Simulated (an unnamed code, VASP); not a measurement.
# SnO2 in VASP and in the unnamed code

INCAR

```
  ALGO = Normal
  EDIFF = 1E-7
  ENCUT = 520
  GGA = PE
  ISIF = 2
  ISMEAR = 0
  IVDW = 12
  LASPH = T
  LCHARG = F
  LREAL = F
  LWAVE = F
  NBANDS = 35
  NELM = 80
  PREC = Accurate
  SIGMA = 0.05
```

Contents of KPOINTS:

```
k-points
0
Gamma
  12 12 4
```

The input POSCAR:

```
SnO2
1.0
    3.1846371011      0.0000000000      0.0000000000
   -1.5923185505      2.7579766314      0.0000000000
    0.0000000000      0.0000000000     10.2508826396
Sn O
2 4
Direct
   -0.1299952337      0.0000000000      0.5000000000
    0.1299952337      0.0000000000      0.0000000000
    0.5350373549      0.3333333333      0.4018520904
    0.7982959785      0.3333333333      0.0981479096
    0.2017040215      0.6666666667      0.5981479096
    0.4649626451      0.6666666667      0.9018520904
```

Input for the unnamed code:

```yaml
crystal:
  lattice:
    - [3.1846371011, 0.0, 0.0]
    - [-1.5923185505, 2.7579766314, 0.0]
    - [0.0, 0.0, 10.2508826396]
  atoms:
    - { symbol: Sn, position: [-0.1299952337, 0.0, 0.5] }
    - { symbol: Sn, position: [0.1299952337, 0.0, 0.0] }
    - { symbol: O, position: [0.5350373549, 0.3333333333, 0.4018520904] }
    - { symbol: O, position: [0.7982959785, 0.3333333333, 0.0981479096] }
    - { symbol: O, position: [0.2017040215, 0.6666666667, 0.5981479096] }
    - { symbol: O, position: [0.4649626451, 0.6666666667, 0.9018520904] }
basis:
  ecutwfc: 520.0
kpoints:
  mp_grid: { grid: [12, 12, 4] }
hamiltonian:
  xc: pbe
  pseudopotentials: { kind: paw, paw: { folder: soft_1 } }
  dispersion: d3bj
scf:
  occupations: { method: gaussian, width: 0.05 }
output:
  forces: true
  stress: true
  eigenvalues: true
```

Change from the starting cell: mode 1 frozen in at -0.423 Å, equal normal strain along x, y and z -0.0083.

Alike in both runs: task single point; functional PBE; dispersion D3(BJ); k mesh 12 × 12 × 4; occupations gaussian, width 0.05 eV; no spin polarisation.

|  | VASP | unnamed code |
| --- | --- | --- |
| version | VASP 6.6.1 | unnamed code |
| potentials or method | VASP PAW PBE potentials, release 64 (Sn_d, O) | scalar-relativistic, plane waves, PAW |
| plane-wave cutoff (eV) | 520 | 520 |
| valence electrons in the cell | 52 | 52 |

VASP gave:

| Quantity | Value |
| --- | --- |
| gap on the k mesh at the Fermi level (eV) | 2.29 |
| least direct gap on the mesh (eV) | 2.66 |
| pressure (GPa) | 4.1 |
| traceless stress, the component that is largest in VASP (GPa) | -2.45 |
| rms of the force components (eV/Å) | 0.180 |

Which values does the unnamed code return?

gap on the k mesh at the Fermi level (eV): 2.31; least direct gap on the mesh (eV): 2.67; pressure (GPa): 3.4; traceless stress, the component that is largest in VASP (GPa): -2.07; rms of the force components (eV/Å): 0.151.

Atom by atom the forces differ by 0.029 eV/Å (rms over components).

Time and hardware:

|  | VASP | unnamed code |
| --- | --- | --- |
| wall time | not given | 40 s |
| run on | 1 core | 2 threads |
| processor | Intel Xeon Platinum 8559C (Emerald Rapids) | Arm Neoverse N1 |
| launch command | `mpirun -np 1 vasp_std > vasp.out` | `dft run input.yaml --threads 2 --pin off --max-ram 4096MiB --backend cpu --events-out ev --progress --plain --runs-dir out` |

Each time is that of a single run on a host shared with other jobs, which can slow it. A run may also have computed things that aren't shown. The unnamed code was a development build.
